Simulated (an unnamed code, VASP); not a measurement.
One calculation of Si7Ge, two programs

Contents of INCAR:

```
SYSTEM = Si7Ge
  PREC = Accurate
  ENCUT = 520
  EDIFF = 1E-7
  ISMEAR = 0
  SIGMA = 0.03
  LREAL = .FALSE.
  LASPH = .TRUE.
  NELM = 60
  ALGO = Normal
  ISIF = 2
  LWAVE = .FALSE.
  LCHARG = .FALSE.
  GGA = PS
  NBANDS = 31
```

KPOINTS

```
regular mesh
0
G
  6 6 6
  0 0 0
```

The input POSCAR:

```
Si7Ge
1.0
    5.7238582887      0.2332831899      0.1637164121
    0.2332831899      5.7235105011     -0.0836445788
    0.1637164121     -0.0836445788      5.6445532123
Si Ge
7 1
Direct
    0.2404387673      0.2403488783      0.2444290271
   -0.0033995811      0.4966805973      0.4933429342
    0.4924328240      0.5007831619      0.0033196730
    0.5058476353     -0.0065062172      0.5172039494
    0.7443124450      0.2545438433      0.7561169442
    0.7512197248      0.7572960311      0.2564090647
    0.2574170555      0.7486607119      0.7368277384
    0.0117311293      0.0081929934     -0.0076493310
```

Input for the unnamed code:

```yaml
crystal:
  lattice:
    - [5.7238582887, 0.2332831899, 0.1637164121]
    - [0.2332831899, 5.7235105011, -0.0836445788]
    - [0.1637164121, -0.0836445788, 5.6445532123]
  atoms:
    - { symbol: Si, position: [0.2404387673, 0.2403488783, 0.2444290271] }
    - { symbol: Si, position: [-0.0033995811, 0.4966805973, 0.4933429342] }
    - { symbol: Si, position: [0.492432824, 0.5007831619, 0.003319673] }
    - { symbol: Si, position: [0.5058476353, -0.0065062172, 0.5172039494] }
    - { symbol: Si, position: [0.744312445, 0.2545438433, 0.7561169442] }
    - { symbol: Si, position: [0.7512197248, 0.7572960311, 0.2564090647] }
    - { symbol: Si, position: [0.2574170555, 0.7486607119, 0.7368277384] }
    - { symbol: Ge, position: [0.0117311293, 0.0081929934, -0.007649331] }
basis:
  ecutwfc: 420
kpoints:
  mp_grid: { grid: [6, 6, 6] }
hamiltonian:
  xc: pbesol
scf:
  occupations: { method: gaussian, width: 0.03 }
output:
  forces: true
  stress: true
  eigenvalues: true
```

Change from the starting cell: all atoms moved at random (sigma 0.06 Å a component), cell strained at random (sigma 0.05).

Alike in both runs: task single point; functional PBEsol; k mesh 6 × 6 × 6; occupations gaussian, width 0.03 eV; no spin polarisation.

```csv
,VASP,unnamed code
version,VASP 6.6.1,unnamed code
potentials or method,"VASP PAW PBE potentials, release 64 (Si, Ge_d)","scalar-relativistic, plane waves, PAW"
plane-wave cutoff (eV),520,420
valence electrons in the cell,42,42
```

The unnamed code gave:

* gap on the k mesh at the Fermi level (eV): 0.02
* least direct gap on the mesh (eV): 0.14
* pressure (GPa): -7.5
* traceless stress, the component that is largest in VASP (GPa): -5.51
* rms of the force components (eV/Å): 0.576

Task: Which values does VASP return?

Result: gap on the k mesh at the Fermi level (eV): 0.02; least direct gap on the mesh (eV): 0.14; pressure (GPa): -7.5; traceless stress, the component that is largest in VASP (GPa): -5.55; rms of the force components (eV/Å): 0.577.

VASP's potentials were made for PBE, not for PBEsol. Atom by atom the forces differ by 0.004 eV/Å (rms over components). With one functional, cell and mesh, what is left measures potentials, basis and numerics.

Run times:

- unnamed code: 32 s of wall time on 2 threads of an Arm Neoverse V1, started by `dft run input.yaml --threads 2 --pin off --max-ram 5120MiB --backend cpu --events-out ev --progress --plain --runs-dir out`.

Each time is that of a single run on a host shared with other jobs, which can slow it. A time includes anything else that the run computed. The unnamed code was a development build. These times show the scale of the cost.
